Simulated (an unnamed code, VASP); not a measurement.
# One calculation of C18N, two programs

```
C N
1.0
     7.39800    0.00000    0.00000
    -3.69900    6.40686    0.00000
     0.00000    0.00000   13.00000
C N
18 1
Cartesian
  -0.0149 0.0395 0.9701
  1.2290 0.7575 0.9701
  -1.2889 2.1497 1.2836
  0.0388 2.9161 1.2822
  -2.4794 4.3080 0.9699
  -1.2356 5.0260 0.9703
  2.4657 0.0460 0.9327
  3.6858 0.7503 0.9184
  1.2555 2.1638 0.9906
  2.4583 2.8860 0.9031
  -0.0043 4.3456 0.9912
  1.2225 5.0264 0.9034
  4.9252 0.0392 0.9039
  6.1521 0.7200 0.9922
  3.6896 2.1794 0.9038
  4.8926 2.9016 0.9916
  2.4619 4.3151 0.9172
  3.6819 5.0196 0.9318
  -0.6241 2.5333 2.4939
```

Alike in both runs: functional LDA; k mesh 2 × 2 × 1; occupations gaussian, width 0.02 eV; collinear spin.

The unnamed code relaxed the structure, and its values are those at the end. VASP's run is a single point on that final structure, the one shown.

```csv
,VASP,unnamed code
version,VASP 6.6.1,unnamed code
potentials or method,"VASP PAW LDA potentials, release 64 (C, N)","scalar-relativistic, plane waves, PAW"
plane-wave cutoff (eV),520,420
valence electrons in the cell,77,77
```

```csv
,VASP,unnamed code,unnamed code less VASP
rms of the force components (eV/Å),0.044,0.003,-0.0408
net moment per atom (μB),0.03,0.03,0.000
size of the moment on the site where the two differ most (μB),0.32,0.25,-0.071
```

LDA's correlation is that of Perdew and Zunger in VASP and of Perdew and Wang (1992) in the unnamed code. Site moments also hang on the region over which each program counts them. The unnamed code's warnings: xc potential rough in thin density.

The k mesh is coarse, so the values compare programs but aren't converged.

Run times:

- unnamed code: 103 s of wall time on 2 threads of an Intel Xeon Platinum 8259CL (Skylake/Cascade Lake), started by `dft run input.yaml --threads 2 --pin off --max-ram 5120MiB --backend cpu --events-out ev --progress --plain --runs-dir out`.

Each run was timed once on a shared host, so it is rough. The unnamed code's time covers its whole relaxation, of 9 steps. The unnamed code was a development build.
